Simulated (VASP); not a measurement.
# Ho2Sb2N (P-3m1) in VASP: a series of runs

Runs on Ho2Sb2N. Level: PBE. Tasks: single point.

Program: VASP 6.6.1. These are calculated values, not measurements. Logs are shortened: lines on timing, memory, paths and dates and some standing lists are left out, and cuts for length are marked.

## (1) The cell of the first run

The structure is trigonal, space group P-3m1 (No. 164). Conventional cell: a = 3.627 Å, b = 3.627 Å, c = 9.519 Å, α = 90.00°, β = 90.00°, γ = 120.00°. Within 3.3 Å of Ho (site symmetry 3m) lie 3 N at 2.43 Å and 3 Sb at 3.13 Å and 3 Ho at 3.25 Å. Within 4.2 Å of Sb (site symmetry 3m) lie 3 Ho at 3.13 Å and 9 Sb at 3.18 to 3.63 Å and 3 N at 4.13 Å. Within 3.2 Å of N (site symmetry -3m) lie 6 Ho at 2.43 Å.

The cell was generated, and may not be a known phase.

## (2) Single point, PBE

The input, INCAR:

```
SYSTEM = Ho2Sb2N
PREC = Accurate ; ENCUT = 600
EDIFF = 1E-6 ; ISMEAR = 0
SIGMA = 0.1 ; LREAL = .False.
LASPH = .True. ; NELM = 200
ALGO = Normal ; ISIF = 2
LWAVE = .False. ; LCHARG = .True.
GGA = PE ; LELF = .True.
LVHAR = .True. ; NBANDS = 24
GGA_COMPAT = .False. ; LMAXMIX = 6
```

The input, KPOINTS:

```
regular mesh
0
Gamma
  6 6 2
  0 0 0
```

The input, POSCAR:

```
Ho2Sb2N
1.0
    3.6273887966      0.0000000000      0.0000000000
   -1.8136943983      3.1414108473      0.0000000000
    0.0000000000      0.0000000000      9.5188630411
Ho Sb N
2 2 1
Direct
    0.3333333333      0.6666666667      0.3697068529
    0.6666666667      0.3333333333      0.6302931471
    0.3333333333      0.6666666667      0.8743962943
    0.6666666667      0.3333333333      0.1256037057
    0.0000000000      0.0000000000      0.5000000000
```

Potentials or basis: VASP PAW PBE potentials, release 64 (Ho_3, Sb, N), 4f in core.

Command:

```bash
cat potpaw_PBE.64/Ho_3/POTCAR potpaw_PBE.64/Sb/POTCAR potpaw_PBE.64/N/POTCAR > POTCAR
mpirun -np 1 vasp_std > vasp.out
```

OUTCAR:

```text
SYSTEM = Ho2Sb2N
   PREC = Accurate
   ENCUT = 600
   EDIFF = 1E-6
   ISMEAR = 0
   LREAL = .False.
   LASPH = .True.
   NELM = 200
   ISIF = 2
   GGA = PE

 ion  position               nearest neighbor table
   1  0.333  0.667  0.370-   5 2.43   5 2.43   5 2.43   4 3.13   4 3.13   4 3.13   2 3.25   2 3.25
                             2 3.25
   2  0.667  0.333  0.630-   5 2.43   5 2.43   5 2.43   3 3.13   3 3.13   3 3.13   1 3.25   1 3.25
                             1 3.25
   3  0.333  0.667  0.874-   2 3.13   2 3.13   2 3.13   4 3.18   4 3.18   4 3.18
   4  0.667  0.333  0.126-   1 3.13   1 3.13   1 3.13   3 3.18   3 3.18   3 3.18
   5  0.000  0.000  0.500-   1 2.43   2 2.43   2 2.43   1 2.43   2 2.43   1 2.43

  LATTYP: Found a hexagonal cell.
 ALAT       =     3.6273887966
 C/A-ratio  =     2.6241639854

  Lattice vectors:

 A1 = (   3.6273887966,   0.0000000000,   0.0000000000)
 A2 = (  -1.8136943983,   3.1414108473,   0.0000000000)
 A3 = (   0.0000000000,   0.0000000000,   9.5188630411)

Analysis of symmetry for initial positions (statically):
=====================================================================
 Subroutine PRICEL returns:
 Original cell was already a primitive cell.

 Routine SETGRP: Setting up the symmetry group for a
 hexagonal supercell.

 Subroutine GETGRP returns: Found 12 space group operations
 (whereof 12 operations were pure point group operations)
 out of a pool of 24 trial point group operations.

The static configuration has the point symmetry D_3d.

Analysis of symmetry for dynamics (positions and initial velocities):
=====================================================================
 Subroutine PRICEL returns:
 Original cell was already a primitive cell.

 Routine SETGRP: Setting up the symmetry group for a
 hexagonal supercell.

 Subroutine GETGRP returns: Found 12 space group operations
 (whereof 12 operations were pure point group operations)
 out of a pool of 24 trial point group operations.

The dynamic configuration has the point symmetry D_3d.

 Subroutine INISYM returns: Found 12 space group operations
 (whereof 12 operations are pure point group operations),
 and found     1 'primitive' translations

----------------------------------------------------------------------------------------

[... 85 lines left out ...]
   ENCUT  =  600.0 eV  44.10 Ry    6.64 a.u.   7.24  7.24 19.01*2*pi/ulx,y,z
   NELM   =    200;   NELMIN=  2; NELMDL= -5     # of ELM steps
   EDIFF  = 0.1E-05   stopping-criterion for ELM
   LREAL  =      F    real-space projection
   EDIFFG = 0.1E-04   stopping-criterion for IOM
   NSW    =      0    number of steps for IOM
   IBRION =     -1    ionic relax: 0-MD 1-quasi-New 2-CG
   NFREE  =      0    steps in history (QN), initial steepest desc. (CG)
   ISIF   =      2    stress and relaxation
   ISYM   =      2    0-nonsym 1-usesym 2-fastsym
   POTIM  = 0.5000    time-step for ionic-motion
   TEBEG  =    0.0;   TEEND  =   0.0 temperature during run
   PSTRESS=    0.0 pullay stress
   NELECT =      33.0000    total number of electrons
   NUPDOWN=      -1.0000    fix difference up-down
   EMIN   =  10.00;   EMAX   =-10.00  energy-range for DOS
   EFERMI =   0.00;   METHOD = LEGACY
   ISMEAR =     0;   SIGMA  =   0.10  broadening in eV -4-tet -1-fermi 0-gaus
   EFERMI_NEDOS =   21; number of points for ismear=-14 and -15
   IALGO  =     38    algorithm
   IMIX   =      4    mixing-type and parameters
     AMIX     =   0.40;   BMIX     =  1.00
     AMIX_MAG =   1.60;   BMIX_MAG =  1.00
  volume/ion in A,a.u.               =      21.69       146.40
  Fermi-wavevector in a.u.,A,eV,Ry     =   1.101061  2.080704 16.494833  1.212336
  Thomas-Fermi vector in A             =   2.237482
   LORBIT       =      0    0 simple, 1 ext, 2 COOP (PROOUT), +10 PAW based schemes
   GGA     = PE    functional components
   LHFCALC =     F    Hartree Fock is set to
   AEXX    =    0.0000 exact exchange contribution
   IVDW    =     0    specifies the selected vdW correction
   LEPSILON=     F    determine dielectric tensor
   LRPA    =     F    only Hartree local field effects (RPA)
 non-spin polarized calculation
 Gauss-broadening in eV      SIGMA  =   0.10
  energy-cutoff  :      600.00
  volume of cell :      108.47
 maximum number of plane-waves:      3674
 NGX is ok and might be reduce to    30
   NGX = 15   NGY = 15   NGZ = 39

 number of electron      33.0000002 magnetization

 Free energy of the ion-electron system (eV)
  ---------------------------------------------------
  ext. energy  EPLUGINS =         0.00000000
  ---------------------------------------------------
  free energy    TOTEN  =       -29.28434514 eV

  energy without entropy =      -29.24484672  energy(sigma->0) =      -29.26459593

 E-fermi :   6.4598     XC(G=0): -10.6540

 val. band max:        6.4295146943   @ k =   0.3333   0.0000   0.0000
 cond. band min:       6.4804597990   @ k =   0.3333   0.1667   0.5000
 fundamental gap:      0.0509451046
 Fermi energy:         6.4597510603

 k-point     1 :       0.0000    0.0000    0.0000
  band No.  band energies     occupation
      1     -17.7378      2.00000
      2     -17.0770      2.00000
      3     -17.0770      2.00000
      4     -17.0446      2.00000
      5     -16.9619      2.00000
      6     -16.9619      2.00000
[... 367 lines left out ...]
     23      11.7914      0.00000
     24      11.7991      0.00000

------------------------ aborting loop because EDIFF is reached ----------------------------------------

  FORCE on cell =-STRESS in cart. coord.  units (eV):
  Direction    XX          YY          ZZ          XY          YZ          ZX
  --------------------------------------------------------------------------------------
  -------------------------------------------------------------------------------------
  Total        0.6956415      0.6956415      4.4066279      0.0000000      0.0000000      0.0000000
  in kB       10.2752446     10.2752446     65.0898144      0.0000000      0.0000000      0.0000000
  external PRESSURE =      28.5467679 kB  Pullay stress =       0.0000000 kB

 VOLUME and BASIS-vectors are now :
 -----------------------------------------------------------------------------
  energy-cutoff  :      600.00
  volume of cell :      108.47
      direct lattice vectors                 reciprocal lattice vectors
     3.627388797  0.000000000  0.000000000     0.275680402  0.159164154  0.000000000
    -1.813694398  3.141410847  0.000000000     0.000000000  0.318328308  0.000000000
     0.000000000  0.000000000  9.518863041     0.000000000  0.000000000  0.105054563

 POSITION                                       TOTAL-FORCE (eV/Angst)
 -----------------------------------------------------------------------------------
     -0.00000      2.09427      3.51919         0.000000     -0.000000      0.056309
      1.81369      1.04714      5.99967         0.000000      0.000000     -0.056309
     -0.00000      2.09427      8.32326         0.000000      0.000000      0.368100
      1.81369      1.04714      1.19560        -0.000000      0.000000     -0.368100
      0.00000      0.00000      4.75943        -0.000000      0.000000      0.000000
 -----------------------------------------------------------------------------------
    total drift:                               -0.000000      0.000000     -0.000000

  FREE ENERGIE OF THE ION-ELECTRON SYSTEM (eV)
  ---------------------------------------------------
  free  energy   TOTEN  =       -29.2843451388 eV

  energy  without entropy=      -29.2448467234  energy(sigma->0) =      -29.26459593
```

stdout:

```text
POSCAR found type information on POSCAR HoSbN
 POSCAR found :  3 types and       5 ions
 scaLAPACK will be used
 LDA part: xc-table for (Slater+PW92), standard interpolation
 POSCAR, INCAR and KPOINTS ok, starting setup
 FFT: planning ... GRIDC
 FFT: planning ... GRID_SOFT
 FFT: planning ... GRID
 WAVECAR not read
 entering main loop
```

Wall time 67 s (1 thread of Intel Xeon Platinum 8488C (Sapphire Rapids), shared host); peak memory 0.27 GiB.

What came out:

- Free energy: -29.2843 eV
- Pressure: 2.9 GPa
- Largest force: 0.368 eV/Å
- Band gap on the k mesh: zero (an odd number of electrons rules out a gap without spin polarisation)

Forces in eV/Å, atoms in the order of the input:
```
Ho   0.000  0.000  0.056
Ho   0.000  0.000 -0.056
Sb   0.000  0.000  0.368
Sb   0.000  0.000 -0.368
N    0.000  0.000  0.000
```

Stress tensor (GPa, compression positive):
```
1.03 0.00 0.00
0.00 1.03 0.00
0.00 0.00 6.51
```

Caveat: the stress differs along the axes, from 1 to 7 GPa; spin-orbit coupling is left out, which moves the levels of the heavy elements; the 4f electrons are frozen in the core, so they carry no moment and show no levels; the run has no spin polarisation.

## (3) Single point, PBE

This run uses another cell than the first one, of 23.65 Å³/atom.

The input, INCAR:

```
SYSTEM = Ho2Sb2N
  PREC = Accurate
  ENCUT = 600
  EDIFF = 1E-6
  ISMEAR = 0
  SIGMA = 0.1
  LREAL = .FALSE.
  LASPH = .TRUE.
  NELM = 200
  ALGO = Normal
  ISIF = 2
  LWAVE = .FALSE.
  LCHARG = .FALSE.
  GGA = PE
  NBANDS = 24
  GGA_COMPAT = .FALSE.
  LMAXMIX = 6
```

The input, KPOINTS:

```
Automatic mesh
0
G
  6 6 2
  0 0 0
```

The input, POSCAR:

```
Ho2Sb2N
1.0
    3.4694063218      0.0000000000      0.0000000000
   -1.7347031609      3.0045940107      0.0000000000
    0.0000000000      0.0000000000     11.3435385085
Ho Sb N
2 2 1
Direct
    0.3333333333      0.6666666667      0.3818781578
    0.6666666667      0.3333333333      0.6181218422
    0.3333333333      0.6666666667      0.8406183882
    0.6666666667      0.3333333333      0.1593816118
    0.0000000000      0.0000000000      0.5000000000
```

Potentials or basis: VASP PAW PBE potentials, release 64 (Ho_3, Sb, N), 4f in core.

Command:

```bash
cat potpaw_PBE.64/Ho_3/POTCAR potpaw_PBE.64/Sb/POTCAR potpaw_PBE.64/N/POTCAR > POTCAR
mpirun -np 1 vasp_std > vasp.out
```

OUTCAR:

```text
SYSTEM = Ho2Sb2N
   PREC = Accurate
   ENCUT = 600
   EDIFF = 1E-6
   ISMEAR = 0
   LREAL = .FALSE.
   LASPH = .TRUE.
   NELM = 200
   ISIF = 2
   GGA = PE

 ion  position               nearest neighbor table
   1  0.333  0.667  0.382-   5 2.41   5 2.41   5 2.41   4 3.22   4 3.22   4 3.22   2 3.35   2 3.35
                             2 3.35
   2  0.667  0.333  0.618-   5 2.41   5 2.41   5 2.41   3 3.22   3 3.22   3 3.22   1 3.35   1 3.35
                             1 3.35
   3  0.333  0.667  0.841-   2 3.22   2 3.22   2 3.22
   4  0.667  0.333  0.159-   1 3.22   1 3.22   1 3.22
   5  0.000  0.000  0.500-   1 2.41   2 2.41   1 2.41   2 2.41   2 2.41   1 2.41

[... 570 lines left out ...]
  -------------------------------------------------------------------------------------
  Total        0.3504514      0.3504514      0.6414167      0.0000000      0.0000000      0.0000000
  in kB        4.7484168      4.7484168      8.6908312      0.0000000      0.0000000      0.0000000
  external PRESSURE =       6.0625549 kB  Pullay stress =       0.0000000 kB

 VOLUME and BASIS-vectors are now :
 -----------------------------------------------------------------------------
  energy-cutoff  :      600.00
  volume of cell :      118.25
      direct lattice vectors                 reciprocal lattice vectors
     3.469406322  0.000000000  0.000000000     0.288233752  0.166411834  0.000000000
    -1.734703161  3.004594011  0.000000000     0.000000000  0.332823668  0.000000000
     0.000000000  0.000000000 11.343538509     0.000000000  0.000000000  0.088155914

 POSITION                                       TOTAL-FORCE (eV/Angst)
 -----------------------------------------------------------------------------------
     -0.00000      2.00306      4.33185        -0.000000      0.000000     -0.045761
      1.73470      1.00153      7.01169         0.000000     -0.000000      0.045761
     -0.00000      2.00306      9.53559        -0.000000     -0.000000      0.054214
      1.73470      1.00153      1.80795         0.000000      0.000000     -0.054214
      0.00000      0.00000      5.67177         0.000000      0.000000     -0.000000
 -----------------------------------------------------------------------------------
    total drift:                               -0.000000      0.000000      0.000000

  FREE ENERGIE OF THE ION-ELECTRON SYSTEM (eV)
  ---------------------------------------------------
  free  energy   TOTEN  =       -30.1093393533 eV

  energy  without entropy=      -30.0922968565  energy(sigma->0) =      -30.10081810
```

stdout:

```text
POSCAR found type information on POSCAR HoSbN
 POSCAR found :  3 types and       5 ions
 scaLAPACK will be used
 LDA part: xc-table for (Slater+PW92), standard interpolation
 POSCAR, INCAR and KPOINTS ok, starting setup
 FFT: planning ... GRIDC
 FFT: planning ... GRID_SOFT
 FFT: planning ... GRID
 WAVECAR not read
 entering main loop
```

It took 58 s on 1 thread of Intel Xeon Platinum 8488C (Sapphire Rapids), shared host; peak memory 0.27 GiB.

Results:

| Quantity | Value |
| --- | --- |
| Free energy | -30.1093 eV |
| Pressure | 0.6 GPa |
| Largest force | 0.054 eV/Å |
| Band gap on the k mesh | zero (an odd number of electrons rules out a gap without spin polarisation) |

Forces on the atoms (eV/Å):
```
Ho   0.000  0.000 -0.046
Ho   0.000  0.000  0.046
Sb   0.000  0.000  0.054
Sb   0.000  0.000 -0.054
N    0.000  0.000  0.000
```

Levels at points of the mesh, in eV from the Fermi level:
| k point | band 13 | band 14 | band 15 | band 16 | band 17 | band 18 | band 19 | band 20 |
| --- | --- | --- | --- | --- | --- | --- | --- | --- |
| (0.00, 0.00, 0.00) | -3.00 | -0.96 | 0.73 | 2.31 | 2.31 | 2.82 | 3.22 | 3.47 |
| (0.50, 0.00, 0.00) | -3.08 | -2.95 | -0.71 | -0.66 | -0.37 | 1.77 | 1.88 | 2.68 |
| (0.00, 0.00, 0.50) | -2.67 | -2.05 | 1.48 | 2.31 | 2.31 | 2.62 | 3.52 | 3.52 |
| (0.50, 0.00, 0.50) | -3.11 | -2.95 | -1.01 | -0.43 | -0.35 | 1.65 | 2.03 | 2.53 |

Caveat: spin-orbit coupling is left out, which moves the levels of the heavy elements; this functional lacks dispersion, which binds layers or chains, so the pressure and a relaxed spacing across them are unreliable; the 4f electrons are frozen in the core, so they carry no moment and show no levels; the run has no spin polarisation. Spin polarisation is off, so any magnetic state and its effect on volume and gap are missing.

The gap in the log of VASP goes by the Fermi energy; the results here count the filled bands.